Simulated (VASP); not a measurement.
Ga, 1 atom in the cell. Symmetry: Fm-3m, No. 225, cubic system. Conventional cell: a = 4.235 Å, b = 4.235 Å, c = 4.235 Å, α = 90.00°, β = 90.00°, γ = 90.00°. Ga (site symmetry m-3m) has 12 Ga at 2.99 Å within 3.9 Å. This isn't the form of Ga at room conditions, which is orthorhombic.

```yaml
Program: VASP 6.6.1
Task: single point
Functional: PBE
Potentials_or_basis: VASP PAW PBE potentials, release 64 (Ga_d)
Cutoff: 520 eV
k_mesh: 17 × 17 × 17
Occupations: fermi-dirac, width 0.05 eV
Spin: no spin polarisation
Dipole_correction: no
k_mesh_for_the_DOS: 26 × 26 × 26
Occupations_for_the_DOS: tetrahedron
Further_INCAR_settings: ALGO = Normal; EDIFF = 1e-06
```

Potentials or basis: VASP PAW PBE potentials, release 64 (Ga_d).

Launch:

```sh
$ cat potpaw_PBE.64/Ga_d/POTCAR > POTCAR
$ cp INCAR.step1 INCAR
$ cp KPOINTS.step1 KPOINTS
$ mpirun -np 1 vasp_std > vasp.out
$ cp INCAR.step2 INCAR
$ cp KPOINTS.step2 KPOINTS
$ mpirun -np 1 vasp_std > vasp.out
```

Hardware: 1 thread of Intel Xeon 8259CL (shared host).

Problem. How long does it take, and how much memory?

Solution. It took 110 s on 1 thread of Intel Xeon 8259CL, with other jobs on the host, peak memory 0.22 GiB. Counts: k points 511.
